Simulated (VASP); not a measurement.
# HfN (Fm-3m) in VASP: notebook, part 2 of 2

VASP 6.6.1.

### Step 3. Single point, PBEsol

Contents of INCAR:

```
SYSTEM = HfN
ALGO = Normal
EDIFF = 1E-6
ENCUT = 600
GGA = PS
GGA_COMPAT = .False.
ISIF = 2
ISMEAR = 0
LASPH = .True.
LCHARG = .False.
LREAL = .False.
LWAVE = .False.
NBANDS = 14
NELM = 120
PREC = Accurate
SIGMA = 0.1
```

Contents of KPOINTS:

```
k-points
0
Gamma
  16 16 16
  0 0 0
```

Contents of POSCAR:

```
HfN
1.0
    0.0000000000      2.2508551714      2.2508551714
    2.2508551714      0.0000000000      2.2508551714
    2.2508551714      2.2508551714      0.0000000000
Hf N
1 1
Direct
    0.0000000000      0.0000000000      0.0000000000
    0.5000000000      0.5000000000      0.5000000000
```

Potentials or basis: VASP PAW PBE potentials, release 64 (Hf_pv, N).

Launch:

```console
$ cat potpaw_PBE.64/Hf_pv/POTCAR potpaw_PBE.64/N/POTCAR > POTCAR
$ mpirun -np 1 vasp_std > vasp.out
```

OUTCAR:

```text
SYSTEM = HfN
   EDIFF = 1E-6
   ENCUT = 600
   GGA = PS
   ISIF = 2
   ISMEAR = 0
   LASPH = .True.
   LREAL = .False.
   NELM = 120
   PREC = Accurate

 ion  position               nearest neighbor table
   1  0.000  0.000  0.000-   2 2.25   2 2.25   2 2.25   2 2.25   2 2.25   2 2.25
   2  0.500  0.500  0.500-   1 2.25   1 2.25   1 2.25   1 2.25   1 2.25   1 2.25

  LATTYP: Found a face centered cubic cell.
 ALAT       =     4.5017103428

  Lattice vectors:

[... 597 lines left out ...]

  FORCE on cell =-STRESS in cart. coord.  units (eV):
  Direction    XX          YY          ZZ          XY          YZ          ZX
  --------------------------------------------------------------------------------------
  -------------------------------------------------------------------------------------
  Total       -0.3307862     -0.3307862     -0.3307862     -0.0000000     -0.0000000     -0.0000000
  in kB      -23.2372826    -23.2372826    -23.2372826     -0.0000000     -0.0000000     -0.0000000
  external PRESSURE =     -23.2372826 kB  Pullay stress =       0.0000000 kB

 VOLUME and BASIS-vectors are now :
 -----------------------------------------------------------------------------
  energy-cutoff  :      600.00
  volume of cell :       22.81
      direct lattice vectors                 reciprocal lattice vectors
     0.000000000  2.250855171  2.250855171    -0.222137793  0.222137793  0.222137793
     2.250855171  0.000000000  2.250855171     0.222137793 -0.222137793  0.222137793
     2.250855171  2.250855171  0.000000000     0.222137793  0.222137793 -0.222137793

 POSITION                                       TOTAL-FORCE (eV/Angst)
 -----------------------------------------------------------------------------------
      0.00000      0.00000      0.00000         0.000000     -0.000000     -0.000000
      2.25086      2.25086      2.25086        -0.000000      0.000000      0.000000
 -----------------------------------------------------------------------------------
    total drift:                                0.000000      0.000000      0.000000

  FREE ENERGIE OF THE ION-ELECTRON SYSTEM (eV)
  ---------------------------------------------------
  free  energy   TOTEN  =       -22.9968683080 eV

  energy  without entropy=      -22.9939155370  energy(sigma->0) =      -22.99539192
```

OSZICAR:

```text
N       E                     dE             d eps       ncg     rms          rms(c)
DAV:   1     0.412940826972E+02    0.41294E+02   -0.85542E+03  4060   0.114E+03
DAV:   2    -0.235468763263E+02   -0.64841E+02   -0.60630E+02  5288   0.259E+02
DAV:   3    -0.257153985771E+02   -0.21685E+01   -0.21578E+01  4912   0.393E+01
DAV:   4    -0.257235374849E+02   -0.81389E-02   -0.81375E-02  4708   0.275E+00
DAV:   5    -0.257235904366E+02   -0.52952E-04   -0.52951E-04  4886   0.195E-01    0.513E+01
DAV:   6    -0.231104592327E+02    0.26131E+01   -0.71824E+00  4724   0.216E+01    0.424E+01
DAV:   7    -0.230270201357E+02    0.83439E-01   -0.45903E-01  5164   0.598E+00    0.260E+01
DAV:   8    -0.230025883316E+02    0.24432E-01   -0.10481E-01  4804   0.279E+00    0.548E+00
DAV:   9    -0.229970683832E+02    0.55199E-02   -0.15873E-02  4654   0.103E+00    0.207E+00
DAV:  10    -0.229969070477E+02    0.16134E-03   -0.12187E-03  5398   0.333E-01    0.489E-01
DAV:  11    -0.229968698823E+02    0.37165E-04   -0.89730E-05  4956   0.959E-02    0.873E-02
DAV:  12    -0.229968686605E+02    0.12219E-05   -0.74523E-06  5102   0.235E-02    0.321E-02
DAV:  13    -0.229968683080E+02    0.35244E-06   -0.21449E-07  3086   0.462E-03
   1 F= -.22996868E+02 E0= -.22995392E+02  d E =-.295277E-02
```

stdout:

```text
POSCAR found type information on POSCAR HfN
 POSCAR found :  2 types and       2 ions
 scaLAPACK will be used
 -----------------------------------------------------------------------------
|                                                                             |
|                                                                             |
|     You enforced a specific xc type in the INCAR file but a different       |
|     I HOPE YOU KNOW WHAT YOU ARE DOING!                                     |
|                                                                             |
 -----------------------------------------------------------------------------

 LDA part: xc-table for (Slater+PW92), standard interpolation
 POSCAR, INCAR and KPOINTS ok, starting setup
 FFT: planning ... GRIDC
 FFT: planning ... GRID_SOFT
 FFT: planning ... GRID
 WAVECAR not read
 entering main loop
```

Run time: 55 s. Hardware: 1 thread of Intel Xeon (Emerald Rapids), shared host; peak memory 0.21 GiB.

Results:

| Quantity | Value |
| --- | --- |
| Free energy | -22.9969 eV |
| Pressure | -2.3 GPa |
| Band gap on the k mesh | zero (an odd number of electrons rules out a gap without spin polarisation) |

Caveat: the PAW data sets were made with another functional, which shifts forces and pressure a little; spin-orbit coupling is left out, which moves the levels of the heavy elements; an odd number of electrons without spin polarisation forces a metal; a magnetic or distorted state may lie lower.
